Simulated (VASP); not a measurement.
# KI in VASP: single point with r2SCAN

Aim: the single point of KI with r2SCAN.

All numbers are computed with VASP 6.6.1; they aren't measurements. Logs are shortened: lines on timing, memory, paths and dates and some standing lists are left out, and cuts for length are marked.

**1. The cell of the first run**

The cell holds a wire or tube with vacuum around it, 2 atoms: a = 10.400 Å, b = 9.300 Å, c = 5.744 Å, α = 90.00°, β = 90.00°, γ = 90.00°.

**2. Single point, r2SCAN, collinear spin**

Input file POSCAR:

```
KI
1.0
   10.4000000000      0.0000000000      0.0000000000
    0.0000000000      9.3000000000      0.0000000000
    0.0000000000      0.0000000000      5.7444597545
K I
1 1
Direct
    0.4309560126      0.5000000000      0.0000000000
    0.5690439874      0.5000000000      0.5000000000
```

Input file INCAR.step1:

```
SYSTEM = KI
PREC = Accurate
ENCUT = 520
ISMEAR = 0
SIGMA = 0.05
LREAL = .FALSE.
LASPH = .TRUE.
NELM = 150
ISPIN = 2
MAGMOM = 0.5 0.5
NBANDS = 19
GGA = PE
ALGO = Normal
EDIFF = 1E-4
LWAVE = .TRUE.
LCHARG = .FALSE.
```

Input file INCAR.step2:

```
SYSTEM = KI
PREC = Accurate
ENCUT = 520
EDIFF = 1E-6
ISMEAR = 0
SIGMA = 0.05
LREAL = .FALSE.
LASPH = .TRUE.
NELM = 150
ALGO = Normal
ISIF = 2
LWAVE = .FALSE.
LCHARG = .FALSE.
ISPIN = 2
MAGMOM = 0.5 0.5
LORBIT = 11
METAGGA = R2SCAN
LMIXTAU = .TRUE.
NBANDS = 19
ISTART = 1
```

Input file KPOINTS:

```
regular mesh
0
G
  1 1 11
  0 0 0
```

Potentials or basis: VASP PAW PBE potentials, release 64 (K_sv, I).

Started as:

```
> cat potpaw_PBE.64/K_sv/POTCAR potpaw_PBE.64/I/POTCAR > POTCAR
> cp INCAR.step1 INCAR
> mpirun -np 1 vasp_std > vasp.out
> cp INCAR.step2 INCAR
> mpirun -np 1 vasp_std > vasp.out
```

OUTCAR:

```text
SYSTEM = KI
   PREC = Accurate
   ENCUT = 520
   EDIFF = 1E-6
   ISMEAR = 0
   LREAL = .FALSE.
   LASPH = .TRUE.
   NELM = 150
   ISIF = 2
   ISPIN = 2
   LORBIT = 11
   METAGGA = R2SCAN
   ISTART = 1

 ion  position               nearest neighbor table
   1  0.431  0.500  0.000-   2 3.21   2 3.21
   2  0.569  0.500  0.500-   1 3.21   1 3.21

  LATTYP: Found a simple orthorhombic cell.
 ALAT       =     5.7444597545
 B/A-ratio  =     1.6189511978
 C/A-ratio  =     1.8104400491

  Lattice vectors:

 A1 = (   0.0000000000,   0.0000000000,  -5.7444597545)
 A2 = (   0.0000000000,   9.3000000000,   0.0000000000)
 A3 = (  10.4000000000,   0.0000000000,   0.0000000000)

Analysis of symmetry for initial positions (statically):
=====================================================================
 Subroutine PRICEL returns:
 Original cell was already a primitive cell.

 Routine SETGRP: Setting up the symmetry group for a
 simple orthorhombic supercell.

 Subroutine GETGRP returns: Found  4 space group operations
 (whereof  4 operations were pure point group operations)
 out of a pool of  8 trial point group operations.

The static configuration has the point symmetry C_2v.

Analysis of symmetry for dynamics (positions and initial velocities):
=====================================================================
 Subroutine PRICEL returns:
 Original cell was already a primitive cell.

 Routine SETGRP: Setting up the symmetry group for a
 simple orthorhombic supercell.

 Subroutine GETGRP returns: Found  4 space group operations
 (whereof  4 operations were pure point group operations)
 out of a pool of  8 trial point group operations.

The dynamic configuration has the point symmetry C_2v.

Analysis of structural, dynamic, and magnetic symmetry:
=====================================================================
 Subroutine PRICEL returns:
 Original cell was already a primitive cell.

 Routine SETGRP: Setting up the symmetry group for a
 simple orthorhombic supercell.

 Subroutine GETGRP returns: Found  4 space group operations
 (whereof  4 operations were pure point group operations)
 out of a pool of  8 trial point group operations.

The overall configuration has the point symmetry C_2v.

 Subroutine INISYM returns: Found  4 space group operations
 (whereof  4 operations are pure point group operations),
 and found     1 'primitive' translations

----------------------------------------------------------------------------------------

                                     Primitive cell

  volume of cell :     555.6041

  direct lattice vectors                    reciprocal lattice vectors
    10.400000000  0.000000000  0.000000000     0.096153846  0.000000000  0.000000000
     0.000000000  9.300000000  0.000000000     0.000000000  0.107526882  0.000000000
     0.000000000  0.000000000  5.744459755     0.000000000  0.000000000  0.174080774

  length of vectors
    10.400000000  9.300000000  5.744459755     0.096153846  0.107526882  0.174080774

  position of ions in fractional coordinates (direct lattice)
     0.430956013  0.500000000  0.000000000
     0.569043987  0.500000000  0.500000000

  ion indices of the primitive-cell ions
   primitive index   ion index
                 1           1
                 2           2

----------------------------------------------------------------------------------------

 KPOINTS: regular mesh

Automatic generation of k-mesh.
 Grid dimensions read from file:
 generate k-points for:    1    1   11

 Generating k-lattice:

  Cartesian coordinates                     Fractional coordinates (reciprocal lattice)
     0.096153846  0.000000000  0.000000000     1.000000000  0.000000000  0.000000000
     0.000000000  0.107526882  0.000000000     0.000000000  1.000000000  0.000000000
     0.000000000  0.000000000  0.015825525     0.000000000  0.000000000  0.090909091

  Length of vectors
     0.096153846  0.107526882  0.015825525

  Shift w.r.t. Gamma in fractional coordinates (k-lattice)
     0.000000000  0.000000000  0.000000000

 Subroutine IBZKPT returns following result:
 ===========================================

 Found      6 irreducible k-points:

 Following reciprocal coordinates:
            Coordinates               Weight
  0.000000  0.000000  0.000000      1.000000
  0.000000  0.000000  0.090909      2.000000
  0.000000  0.000000  0.181818      2.000000
  0.000000  0.000000  0.272727      2.000000
  0.000000  0.000000  0.363636      2.000000
  0.000000  0.000000  0.454545      2.000000
   k-points           NKPTS =      6   k-points in BZ     NKDIM =      6   number of bands    NBANDS=     19
   number of dos      NEDOS =    301   number of ions     NIONS =      2
   total plane-waves  NPLWV = 268800
   dimension x,y,z NGX =    80 NGY =   70 NGZ =   48
   dimension x,y,z NGXF=   160 NGYF=  140 NGZF=   96
   ions per type =               1   1
   NGX,Y,Z   is equivalent  to a cutoff of  12.79, 12.51, 13.89 a.u.
   NGXF,Y,Z  is equivalent  to a cutoff of  25.58, 25.03, 27.78 a.u.
 SYSTEM =  KI
   PREC   = accura    normal or accurate (medium, high low for compatibility)
   ISTART =      1    job   : 0-new  1-cont  2-samecut
   ICHARG =      0    charge: 1-file 2-atom 10-const
   ISPIN  =      2    spin polarized calculation?
   LNONCOLLINEAR =      F non collinear calculations
   LSORBIT =      F    spin-orbit coupling
   LASPH  =      T    aspherical Exc in radial PAW
   ENCUT  =  520.0 eV  38.22 Ry    6.18 a.u.  19.34 17.29 10.68*2*pi/ulx,y,z
   NELM   =    150;   NELMIN=  2; NELMDL=  0     # of ELM steps
   EDIFF  = 0.1E-05   stopping-criterion for ELM
   LREAL  =      F    real-space projection
   EDIFFG = 0.1E-04   stopping-criterion for IOM
   NSW    =      0    number of steps for IOM
   IBRION =     -1    ionic relax: 0-MD 1-quasi-New 2-CG
   NFREE  =      0    steps in history (QN), initial steepest desc. (CG)
   ISIF   =      2    stress and relaxation
   ISYM   =      2    0-nonsym 1-usesym 2-fastsym
   POTIM  = 0.5000    time-step for ionic-motion
   TEBEG  =    0.0;   TEEND  =   0.0 temperature during run
   PSTRESS=    0.0 pullay stress
   NELECT =      16.0000    total number of electrons
   NUPDOWN=      -1.0000    fix difference up-down
   EMIN   =  10.00;   EMAX   =-10.00  energy-range for DOS
   EFERMI =   0.00;   METHOD = LEGACY
   ISMEAR =     0;   SIGMA  =   0.05  broadening in eV -4-tet -1-fermi 0-gaus
   EFERMI_NEDOS =   21; number of points for ismear=-14 and -15
   IALGO  =     38    algorithm
   IMIX   =      4    mixing-type and parameters
     AMIX     =   0.40;   BMIX     =  1.00
     AMIX_MAG =   1.60;   BMIX_MAG =  1.00
  volume/ion in A,a.u.               =     277.80      1874.70
  Fermi-wavevector in a.u.,A,eV,Ry     =   0.501795  0.948255  3.425923  0.251798
  Thomas-Fermi vector in A             =   1.510487
   LORBIT       =     11    0 simple, 1 ext, 2 COOP (PROOUT), +10 PAW based schemes
   METAGGA = R2SCAN    functional components
   LHFCALC =     F    Hartree Fock is set to
   AEXX    =    0.0000 exact exchange contribution
   IVDW    =     0    specifies the selected vdW correction
   LEPSILON=     F    determine dielectric tensor
   LRPA    =     F    only Hartree local field effects (RPA)
 spin polarized calculation
 Gauss-broadening in eV      SIGMA  =   0.05
  energy-cutoff  :      520.00
  volume of cell :      555.60
 maximum number of plane-waves:     14998
 NGX is ok and might be reduce to    80

 number of electron      16.0000000 magnetization      -0.0000000

 number of electron      16.0000000 magnetization       0.0000000

 Free energy of the ion-electron system (eV)
  ---------------------------------------------------
  ext. energy  EPLUGINS =         0.00000000
  ---------------------------------------------------
  free energy    TOTEN  =       -32.95991601 eV

  energy without entropy =      -32.95991601  energy(sigma->0) =      -32.95991601

 E-fermi :  -4.4204     XC(G=0):  -1.6627

 val. band max:       -4.6966460039   @ k =   0.0000   0.0000   0.4545
 cond. band min:      -0.2172798504   @ k =   0.0000   0.0000   0.0000
 fundamental gap:      4.4793661535
 Fermi energy:        -4.4203840966

 spin component 1

 k-point     1 :       0.0000    0.0000    0.0000
  band No.  band energies     occupation
      1     -35.5409      1.00000
      2     -18.3141      1.00000
      3     -18.3030      1.00000
      4     -18.1794      1.00000
      5     -14.9680      1.00000
      6      -4.8946      1.00000
[... 11 lines left out ...]
     18       3.4791      0.00000
     19       3.5535      0.00000

 k-point     2 :       0.0000    0.0000    0.0909
  band No.  band energies     occupation
      1     -35.5409      1.00000
      2     -18.3140      1.00000
      3     -18.3025      1.00000
      4     -18.1836      1.00000
      5     -14.9609      1.00000
      6      -4.9405      1.00000
[... 11 lines left out ...]
     18       3.3883      0.00000
     19       3.6059      0.00000

 k-point     3 :       0.0000    0.0000    0.1818
  band No.  band energies     occupation
      1     -35.5408      1.00000
      2     -18.3139      1.00000
      3     -18.3009      1.00000
      4     -18.1949      1.00000
      5     -14.9419      1.00000
      6      -5.0066      1.00000
[... 11 lines left out ...]
     18       3.3234      0.00000
     19       3.6639      0.00000

 k-point     4 :       0.0000    0.0000    0.2727
  band No.  band energies     occupation
      1     -35.5408      1.00000
      2     -18.3137      1.00000
      3     -18.2984      1.00000
      4     -18.2100      1.00000
      5     -14.9171      1.00000
      6      -5.0804      1.00000
[... 11 lines left out ...]
     18       3.4148      0.00000
     19       3.4448      0.00000

 k-point     5 :       0.0000    0.0000    0.3636
  band No.  band energies     occupation
      1     -35.5407      1.00000
      2     -18.3135      1.00000
      3     -18.2954      1.00000
      4     -18.2245      1.00000
      5     -14.8944      1.00000
      6      -5.1437      1.00000
[... 11 lines left out ...]
     18       3.1486      0.00000
     19       3.4921      0.00000

 k-point     6 :       0.0000    0.0000    0.4545
  band No.  band energies     occupation
      1     -35.5407      1.00000
      2     -18.3134      1.00000
      3     -18.2929      1.00000
      4     -18.2336      1.00000
      5     -14.8810      1.00000
      6      -5.1800      1.00000
[... 11 lines left out ...]
     18       3.1292      0.00000
     19       3.3777      0.00000
 Fermi energy:        -4.4203840966

 spin component 2

 k-point     1 :       0.0000    0.0000    0.0000
  band No.  band energies     occupation
      1     -35.5409      1.00000
      2     -18.3141      1.00000
      3     -18.3030      1.00000
      4     -18.1794      1.00000
      5     -14.9680      1.00000
      6      -4.8946      1.00000
[... 11 lines left out ...]
     18       3.4792      0.00000
     19       3.5534      0.00000

 k-point     2 :       0.0000    0.0000    0.0909
  band No.  band energies     occupation
      1     -35.5409      1.00000
      2     -18.3140      1.00000
      3     -18.3025      1.00000
      4     -18.1836      1.00000
      5     -14.9609      1.00000
      6      -4.9405      1.00000
[... 11 lines left out ...]
     18       3.3884      0.00000
     19       3.6060      0.00000

 k-point     3 :       0.0000    0.0000    0.1818
  band No.  band energies     occupation
      1     -35.5408      1.00000
      2     -18.3139      1.00000
      3     -18.3009      1.00000
      4     -18.1949      1.00000
      5     -14.9419      1.00000
      6      -5.0066      1.00000
[... 11 lines left out ...]
     18       3.3234      0.00000
     19       3.6640      0.00000

 k-point     4 :       0.0000    0.0000    0.2727
  band No.  band energies     occupation
      1     -35.5408      1.00000
      2     -18.3137      1.00000
      3     -18.2984      1.00000
      4     -18.2100      1.00000
      5     -14.9171      1.00000
      6      -5.0804      1.00000
[... 11 lines left out ...]
     18       3.4150      0.00000
     19       3.4449      0.00000

 k-point     5 :       0.0000    0.0000    0.3636
  band No.  band energies     occupation
      1     -35.5407      1.00000
      2     -18.3135      1.00000
      3     -18.2954      1.00000
      4     -18.2245      1.00000
      5     -14.8944      1.00000
      6      -5.1437      1.00000
[... 11 lines left out ...]
     18       3.1487      0.00000
     19       3.4925      0.00000

 k-point     6 :       0.0000    0.0000    0.4545
  band No.  band energies     occupation
      1     -35.5407      1.00000
      2     -18.3134      1.00000
      3     -18.2929      1.00000
      4     -18.2336      1.00000
      5     -14.8810      1.00000
      6      -5.1800      1.00000
[... 11 lines left out ...]
     18       3.1296      0.00000
     19       3.3780      0.00000

------------------------ aborting loop because EDIFF is reached ----------------------------------------

  FORCE on cell =-STRESS in cart. coord.  units (eV):
  Direction    XX          YY          ZZ          XY          YZ          ZX
  --------------------------------------------------------------------------------------
  -------------------------------------------------------------------------------------
  Total       -0.1845463      0.0492809      0.7953600      0.0000000      0.0000000      0.0000000
  in kB       -0.5321702      0.1421098      2.2935535      0.0000000      0.0000000      0.0000000
  external PRESSURE =       0.6344977 kB  Pullay stress =       0.0000000 kB

 VOLUME and BASIS-vectors are now :
 -----------------------------------------------------------------------------
  energy-cutoff  :      520.00
  volume of cell :      555.60
      direct lattice vectors                 reciprocal lattice vectors
    10.400000000  0.000000000  0.000000000     0.096153846  0.000000000  0.000000000
     0.000000000  9.300000000  0.000000000     0.000000000  0.107526882  0.000000000
     0.000000000  0.000000000  5.744459755     0.000000000  0.000000000  0.174080774

 POSITION                                       TOTAL-FORCE (eV/Angst)
 -----------------------------------------------------------------------------------
      4.48194      4.65000      0.00000         0.010449      0.000000      0.000000
      5.91806      4.65000      2.87223        -0.010449      0.000000      0.000000
 -----------------------------------------------------------------------------------
    total drift:                               -0.000351     -0.000000      0.000003

  FREE ENERGIE OF THE ION-ELECTRON SYSTEM (eV)
  ---------------------------------------------------
  free  energy   TOTEN  =       -32.9599160057 eV

  energy  without entropy=      -32.9599160057  energy(sigma->0) =      -32.95991601

 total charge

# of ion       s       p       d       tot
------------------------------------------
    1        1.959   5.679   0.024   7.662
    2        1.492   2.889   0.001   4.382
--------------------------------------------------
tot          3.451   8.568   0.025  12.044

 magnetization (x)

# of ion       s       p       d       tot
------------------------------------------
    1        0.000  -0.000  -0.000  -0.000
    2       -0.000  -0.000   0.000  -0.000
--------------------------------------------------
tot         -0.000  -0.000  -0.000  -0.000
```

Run time: 6.3 min. Hardware: 1 thread of Intel Xeon 6975P-C (Granite Rapids), shared host; peak memory 1 GiB.

What came out:

- Free energy: -32.9599 eV
- Largest force: 0.010 eV/Å
- Band gap on the k mesh: 4.48 eV
- Net moment: 0.00 μB per cell
- Valence electrons inside the program's atomic spheres: K 7.66; I 4.38

Forces on the atoms (eV/Å):
```
K    0.010  0.000  0.000
I   -0.010  0.000  0.000
```

Caveat: the PAW data sets were made with another functional, which shifts forces and pressure a little; spin-orbit coupling is left out, which moves the levels of the heavy elements.
